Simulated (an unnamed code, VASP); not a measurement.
# One calculation of KI, two programs

File INCAR:

```
PREC     = Accurate       # precision mode
ENCUT    = 500            # plane-wave cutoff, eV
EDIFF    = 1E-7           # SCF threshold, eV
ISMEAR   = 0              # smearing method
SIGMA    = 0.02           # smearing width, eV
LREAL    = F              # projectors in reciprocal space
LASPH    = T              # aspherical terms in the spheres
NELM     = 120            # most SCF steps
ALGO     = Normal         # electronic algorithm
ISIF     = 3              # what is computed and relaxed
LWAVE    = F              # write WAVECAR
LCHARG   = F              # write CHGCAR
GGA      = PE             # functional
IBRION   = 2              # ionic algorithm
NSW      = 80             # ionic steps
EDIFFG   = -0.015         # ionic threshold
GGA_COMPAT= F            
NELMIN   = 4
```

File KPOINTS:

```
Automatic mesh
0
Gamma
  4 4 4
```

Contents of POSCAR:

```
KI
1.0
    7.1781486400      0.0000000000      0.0000000000
    0.0000000000     -7.1781486400      0.0000000000
    0.0000000000      0.0000000000     -7.1781486400
K I
4 4
Direct
    0.0000000000      1.0000000000      1.0000000000
    0.5000000000      0.5000000000      1.0000000000
    0.5000000000      1.0000000000      0.5000000000
    0.0000000000      0.5000000000      0.5000000000
    0.5000000000      0.0000000000      0.0000000000
    0.0000000000      0.5000000000      0.0000000000
    0.0000000000      0.0000000000      0.5000000000
    0.5000000000      0.5000000000      0.5000000000
```

Input for the unnamed code:

```yaml
crystal:
  lattice:
    - [7.17814864, 0.0, 0.0]
    - [0.0, -7.17814864, 0.0]
    - [0.0, 0.0, -7.17814864]
  atoms:
    - { symbol: K, position: [0.0, 1.0, 1.0] }
    - { symbol: K, position: [0.5, 0.5, 1.0] }
    - { symbol: K, position: [0.5, 1.0, 0.5] }
    - { symbol: K, position: [0.0, 0.5, 0.5] }
    - { symbol: I, position: [0.5, 0.0, 0.0] }
    - { symbol: I, position: [0.0, 0.5, 0.0] }
    - { symbol: I, position: [0.0, 0.0, 0.5] }
    - { symbol: I, position: [0.5, 0.5, 0.5] }
basis:
  ecutwfc: 420
kpoints:
  mp_grid: { grid: [4, 4, 4] }
hamiltonian:
  xc: pbe
scf:
  occupations: { method: gaussian, width: 0.02 }
output:
  forces: true
  stress: true
  eigenvalues: true
relax:
  adjacent_minimum: "off"
  f_tol: 0.015
  max_steps: 60
  cell: { stress_tol: 0.15 }
```

Alike in both runs: task relaxation of cell and atoms; functional PBE; k mesh 4 × 4 × 4; occupations gaussian, width 0.02 eV; no spin polarisation.

```csv
,VASP,unnamed code
version,VASP 6.6.1,unnamed code
potentials or method,"VASP PAW PBE potentials, release 64 (K_sv, I)","scalar-relativistic, plane waves, PAW"
plane-wave cutoff (eV),500,420
valence electrons in the cell,64,104
```

|  | VASP | unnamed code | unnamed code less VASP |
| --- | --- | --- | --- |
| gap on the k mesh at the Fermi level, each at its own relaxed structure (eV) | 3.86 | 3.86 | +0.004 |
| relaxed volume (Å³/atom) | 46.23 | 46.23 | 0.000 |
| relaxed length of the cell vector where the two differ most in proportion (Å) | 7.178 | 7.178 | 0.0000 |

VASP's potentials hold 64 valence electrons a cell and the unnamed code's 104, so a difference there can come from the potentials and not from the codes.

Spin-orbit coupling is off throughout. Noted on VASP's run: the relaxation stopped at its first step, so nothing moved.

Cost of the runs:

- unnamed code: 16 s of wall time on 1 thread of an Intel Xeon 6975P-C (Granite Rapids), started by `dft run input.yaml --threads 1 --pin off --max-ram 2560MiB --backend cpu --events-out ev --progress --plain --runs-dir out`.

Each run was timed once on a host shared with other jobs, which can slow it. The unnamed code's time covers its whole relaxation, of 2 steps. The unnamed code was a development build. These times show the scale of the cost.
